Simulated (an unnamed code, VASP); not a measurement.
Cs: VASP beside the unnamed code

File INCAR:

```
SYSTEM = Cs
PREC = Accurate ; ENCUT = 520
EDIFF = 1E-6 ; ISMEAR = -1
SIGMA = 0.1 ; LREAL = .False.
LASPH = .True. ; NELM = 100
ALGO = Normal ; ISIF = 2
LWAVE = .False. ; LCHARG = .True.
GGA = PE ; LELF = .True.
LVHAR = .True. ; NBANDS = 16
```

The input KPOINTS:

```
regular mesh
0
Gamma
  8 8 4
  0 0 0
```

The input POSCAR:

```
Cs
1.0
    5.2522472899      0.0000000000      0.0000000000
   -2.6261236449      4.5485795800      0.0000000000
    0.0000000000      0.0000000000      8.6073026658
Cs
2
Direct
    0.3333333333      0.6666666667      0.2500000000
    0.6666666667      0.3333333333      0.7500000000
```

Input for the unnamed code:

```yaml
crystal:
  lattice:
    - [5.2522472899, 0.0, 0.0]
    - [-2.6261236449, 4.54857958, 0.0]
    - [0.0, 0.0, 8.6073026658]
  atoms:
    - { symbol: Cs, position: [0.3333333333, 0.6666666667, 0.25] }
    - { symbol: Cs, position: [0.6666666667, 0.3333333333, 0.75] }
hamiltonian:
  xc: pbe
  pseudopotentials:
    kind: paw
    paw:
      Cs: "pseudopotentials/Cs.paw"
basis:
  ecutwfc: 420
  fft_grid_basis: typed
kpoints:
  mp_grid: { grid: [8, 8, 4], shift: [0, 0, 0] }
magnetization:
  spin_polarized: false
scf:
  occupations: { method: fermi_dirac, width: 0.1 }
  lower_state_search: "off"
output:
  stress: true
```

Alike in both runs: task single point; functional PBE; k mesh 8 × 8 × 4; occupations fermi-dirac, width 0.1 eV; no spin polarisation.

|  | VASP | unnamed code |
| --- | --- | --- |
| version | VASP 6.6.1 | unnamed code |
| potentials or method | VASP PAW PBE potentials, release 64 (Cs_sv) | plane waves (420 eV) with PAW, scalar-relativistic |
| plane-wave cutoff (eV) | 520 | 420 |
| valence electrons in the cell | 18 | 18 |

|  | VASP | unnamed code | unnamed code less VASP |
| --- | --- | --- | --- |
| pressure (GPa) | 0.3 | 0.3 | +0.01 |

With one functional, cell and mesh, what is left measures potentials, basis and numerics.

Spin-orbit coupling is off throughout.
